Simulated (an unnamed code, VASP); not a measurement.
## Co: VASP beside the unnamed code

File INCAR:

```
  ALGO = Normal
  DIPOL = 0.5 0.5 0.500
  EDIFF = 1E-6
  ENCUT = 520
  GGA = PE
  IDIPOL = 3
  ISIF = 2
  ISMEAR = -1
  ISPIN = 2
  LASPH = True
  LCHARG = False
  LDIPOL = True
  LMAXMIX = 4
  LORBIT = 11
  LREAL = False
  LWAVE = False
  MAGMOM = 2 2 2 2 2 2 2
  NBANDS = 44
  NELM = 150
  PREC = Accurate
  SIGMA = 0.05
```

Contents of KPOINTS:

```
k-points
0
Gamma
  10 10 1
```

POSCAR

```
Co
1.0
    2.5395032940      0.0000000000      0.0000000000
    0.0000000000      2.5395032940      0.0000000000
    0.0000000000      0.0000000000     25.7742000000
Co
7
Direct
    0.5000000000      0.5000000000      0.2909886631
    0.0000000000      0.0000000000      0.3606591087
    0.5000000000      0.5000000000      0.4303295544
    0.0000000000      0.0000000000      0.5000000000
    0.5000000000      0.5000000000      0.5696704456
    0.0000000000      0.0000000000      0.6393408913
    0.5000000000      0.5000000000      0.7090113369
```

The input input.yaml:

```yaml
crystal:
  lattice:
    - [2.539503294, 0.0, 0.0]
    - [0.0, 2.539503294, 0.0]
    - [0.0, 0.0, 25.7742]
  atoms:
    - { symbol: Co, position: [0.5, 0.5, 0.2909886631], spin: 2.0 }
    - { symbol: Co, position: [0.0, 0.0, 0.3606591087], spin: 2.0 }
    - { symbol: Co, position: [0.5, 0.5, 0.4303295544], spin: 2.0 }
    - { symbol: Co, position: [0.0, 0.0, 0.5], spin: 2.0 }
    - { symbol: Co, position: [0.5, 0.5, 0.5696704456], spin: 2.0 }
    - { symbol: Co, position: [0.0, 0.0, 0.6393408913], spin: 2.0 }
    - { symbol: Co, position: [0.5, 0.5, 0.7090113369], spin: 2.0 }
hamiltonian:
  xc: pbe
  pseudopotentials: { kind: paw, level: accurate }
magnetization:
  spin_polarized: true
kpoints:
  mp_grid: { grid: [10, 10, 1] }
scf:
  occupations: { method: fermi_dirac, width: 0.05 }
output:
  forces: true
  eigenvalues: true
  write_density: true
  write_potential: true
  elf: true
  volumetric_format: npy
efield:
  axis: 3
  dipole_correction: true
  ramp_width: 0.04
```

Alike in both runs: task single point; functional PBE; k mesh 10 × 10 × 1; occupations fermi-dirac, width 0.05 eV; collinear spin.

|  | VASP | unnamed code |
| --- | --- | --- |
| version | VASP 6.6.1 | unnamed code |
| potentials or method | VASP PAW PBE potentials, release 64 (Co) | unnamed-code PAW earlier set |
| plane-wave cutoff (eV) | 520 | 1000 |
| valence electrons in the cell | 63 | 119 |

```csv
,VASP,unnamed code,unnamed code less VASP
gap on the k mesh at the Fermi level (eV),none,none,-
rms of the force components (eV/Å),0.253,0.251,-0.0021
net moment per atom (μB),1.76,1.77,+0.009
size of the moment on the site where the two differ most (μB),1.74,1.79,+0.055
```

Site moments also hang on the region over which each program counts them. Atom by atom the forces differ by 0.003 eV/Å (rms over components). A gap of «none» marks a metal or a gap that the smearing closes. VASP's potentials hold 63 valence electrons a cell and the unnamed code's 119, so a difference there can come from the potentials and not from the codes.

Cost of the runs:

|  | VASP | unnamed code |
| --- | --- | --- |
| wall time | not given | 51 s |
| run on | 1 core | 4 threads |
| processor | Intel Xeon 6975P-C (Granite Rapids) | Intel Xeon Platinum 8488C (Sapphire Rapids) |
| launch command | `mpirun -np 1 vasp_std > vasp.out` | `dft run input.yaml --threads 4 --pin off --max-ram 11264MiB --backend cpu --events-out ev --progress --plain --runs-dir out` |

Each run was timed once on a host shared with other jobs, which can slow it. A run may also have computed things that aren't shown. The unnamed code was a development build.
